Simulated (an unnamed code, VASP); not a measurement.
YCdC4N4 in VASP and in the unnamed code

```
CELL_PARAMETERS angstrom
6.55228 0.00000 0.00000
0.00000 6.55228 0.00000
0.00000 0.00000 6.55228
ATOMIC_POSITIONS crystal
Y 0.50000 0.50000 0.50000
Cd 0.00000 0.00000 0.00000
C 0.19610 0.19610 0.19610
C 0.19610 0.80390 0.80390
C 0.80390 0.19610 0.80390
C 0.80390 0.80390 0.19610
N 0.29979 0.29979 0.29979
N 0.29979 0.70021 0.70021
N 0.70021 0.29979 0.70021
N 0.70021 0.70021 0.29979
```

Alike in both runs: functional PBE; k mesh 6 × 6 × 6; occupations gaussian, width 0.1 eV; no spin polarisation.

The unnamed code relaxed the structure, and its values are those at the end. VASP's run is a single point on that final structure, the one shown.

|  | VASP | unnamed code |
| --- | --- | --- |
| version | VASP 6.6.1 | unnamed code |
| potentials or method | VASP PAW PBE potentials, release 64 (Y_sv, Cd, C, N) | scalar-relativistic, plane waves, PAW |
| plane-wave cutoff (eV) | 520 | 420 |
| valence electrons in the cell | 59 | 67 |

The unnamed code gave:

* gap on the k mesh at the Fermi level (eV): none
* pressure (GPa): 0.0
* rms of the force components (eV/Å): 0.001

Task: Which values does VASP return?

Result: gap on the k mesh at the Fermi level (eV): none; pressure (GPa): 0.3; rms of the force components (eV/Å): 0.175.

A gap of «none» marks a metal or a gap that the smearing closes. One of these differences is far larger than is usual between the two programs; its cause wasn't traced. VASP's potentials hold 59 valence electrons a cell and the unnamed code's 67, so a difference there can come from the potentials and not from the codes.

Noted on VASP's run: the standard files for N, O and F lose accuracy on very short bonds.

Run times:

|  | VASP | unnamed code |
| --- | --- | --- |
| wall time | not given | 33 s |
| run on | 1 core | 1 thread |
| processor | AMD EPYC 9R45 (Zen 5) | Intel Xeon 6975P-C (Granite Rapids) |
| launch command | `mpirun -np 1 vasp_std > vasp.out` | `dft run input.yaml --threads 1 --pin off --max-ram 2560MiB --backend cpu --events-out ev --progress --plain --runs-dir out` |

Each run was timed once on a host shared with other jobs, which can slow it. The unnamed code's time covers its whole relaxation, of 3 steps. The unnamed code was a development build. These times show the scale of the cost.
